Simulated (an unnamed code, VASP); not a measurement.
**MgO in VASP and in the unnamed code**

File INCAR:

```
PREC = Accurate
ENCUT = 840
EDIFF = 1E-6
ISMEAR = 0
SIGMA = 0.1
LREAL = F
LASPH = T
NELM = 120
ALGO = Normal
ISIF = 2
LWAVE = F
LCHARG = T
LELF = T
LVHAR = T
NBANDS = 24
GGA_COMPAT = F
```

KPOINTS

```
Automatic mesh
0
Gamma
  6 6 4
```

File POSCAR:

```
MgO
1.0
    3.3077869900      0.0000000000      0.0000000000
   -1.6538934900      2.8646275600      0.0000000000
    0.0000000000      0.0000000000      4.9828816700
Mg O
2 2
Direct
    0.3333333300      0.6666666700      0.0021597400
    0.6666666700      0.3333333300      0.5021597400
    0.3333333300      0.6666666700      0.4024402600
    0.6666666700      0.3333333300      0.9024402600
```

Input for the unnamed code:

```yaml
crystal:
  lattice:
    - [3.30778699, 0.0, 0.0]
    - [-1.65389349, 2.86462756, 0.0]
    - [0.0, 0.0, 4.98288167]
  atoms:
    - { symbol: Mg, position: [0.33333333, 0.66666667, 0.00215974] }
    - { symbol: Mg, position: [0.66666667, 0.33333333, 0.50215974] }
    - { symbol: O, position: [0.33333333, 0.66666667, 0.40244026] }
    - { symbol: O, position: [0.66666667, 0.33333333, 0.90244026] }
basis:
  ecutwfc: 420
kpoints:
  mp_grid: { grid: [6, 6, 4] }
hamiltonian:
  xc: lda
  pseudopotentials: { kind: paw, paw: { folder: soft_1 } }
scf:
  occupations: { method: gaussian, width: 0.1 }
output:
  forces: true
  stress: true
  eigenvalues: true
```

Alike in both runs: task single point; functional LDA; k mesh 6 × 6 × 4; occupations gaussian, width 0.1 eV; no spin polarisation.

```csv
,VASP,unnamed code
version,VASP 6.6.1,unnamed code
potentials or method,"VASP PAW LDA potentials, release 64 (Mg_sv, O)","scalar-relativistic, plane waves, PAW"
plane-wave cutoff (eV),840,420
valence electrons in the cell,32,32
```

|  | VASP | unnamed code | unnamed code less VASP |
| --- | --- | --- | --- |
| gap on the k mesh at the Fermi level (eV) | 3.37 | 3.36 | -0.005 |
| least direct gap on the mesh (eV) | 3.37 | 3.36 | -0.005 |
| pressure (GPa) | -3.9 | -4.2 | -0.35 |
| traceless stress, the component that is largest in VASP (GPa) | 0.23 | 0.33 | +0.100 |
| rms of the force components (eV/Å) | 0.019 | 0.022 | +0.0034 |

The unnamed code warns that its potentials were made for another functional, while VASP's fit it. LDA's correlation is that of Perdew and Zunger in VASP and of Perdew and Wang (1992) in the unnamed code. Atom by atom the forces differ by 0.003 eV/Å (rms over components).

Cost of the runs:

- unnamed code: 4 s of wall time on 2 threads of an AMD EPYC (Zen 3), started by `dft run input.yaml --threads 2 --pin off --max-ram 6144MiB --backend cpu --events-out ev --progress --plain --runs-dir out`.

Each run was timed once on a shared host, so it is rough. A time includes anything else that the run computed. The unnamed code was a development build.
